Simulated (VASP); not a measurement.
Set up this calculation in VASP 6.6.1, as the native input.

```
Task                   : single point
Functional             : PBE
Potentials or basis    : VASP PAW PBE potentials, release 64 (Ta_pv, F)
Cutoff                 : 600 eV
k mesh                 : 3 × 3 × 3
Occupations            : fermi-dirac, width 0.1 eV
Spin                   : no spin polarisation
Dipole correction      : no
Further INCAR settings : ALGO = Normal; EDIFF = 1e-06; NBANDS = 24
```

The structure of TaF3 lies in POSCAR:

```
TaF3
1.0
    3.9012000000      0.0000000000      0.0000000000
    0.0000000000      3.9012000000      0.0000000000
    0.0000000000      0.0000000000      3.9012000000
Ta F
1 3
Direct
   -0.0003585295      0.0000424881      0.0001359398
    0.5022438165      0.0002027797      0.0002415960
   -0.0010631719      0.4987677972     -0.0015422984
    0.0022341238      0.0006247502      0.5000059609
```

The input as run:

INCAR

```
PREC = Accurate ; ENCUT = 600
EDIFF = 1E-6 ; ISMEAR = -1
SIGMA = 0.1 ; LREAL = F
LASPH = T ; NELM = 120
ALGO = Normal ; ISIF = 2
LWAVE = F ; LCHARG = F
GGA = PE ; NBANDS = 24
GGA_COMPAT = F
```

KPOINTS

```
Automatic mesh
0
Gamma
  3 3 3
```

Potentials or basis: VASP PAW PBE potentials, release 64 (Ta_pv, F).

Run with:

```console
$ cat potpaw_PBE.64/Ta_pv/POTCAR potpaw_PBE.64/F/POTCAR > POTCAR
$ mpirun -np 1 vasp_std > vasp.out
```

It gave:

```yaml
Pressure: 27.0 GPa
Largest_force: 0.429 eV/Å
Band_gap_on_the_k_mesh: zero (band 16 reaches 5.88 eV, above the bottom of band 17 at 3.68 eV)
```

Caveat: the k points lie up to 0.54 Å⁻¹ apart; spin-orbit coupling is left out, which moves the levels of the heavy elements.

Wall time 18 s on 1 thread of Intel(R) Xeon(R) 6975P-C (Granite Rapids), with other jobs on the host, peak memory 0.18 GiB.
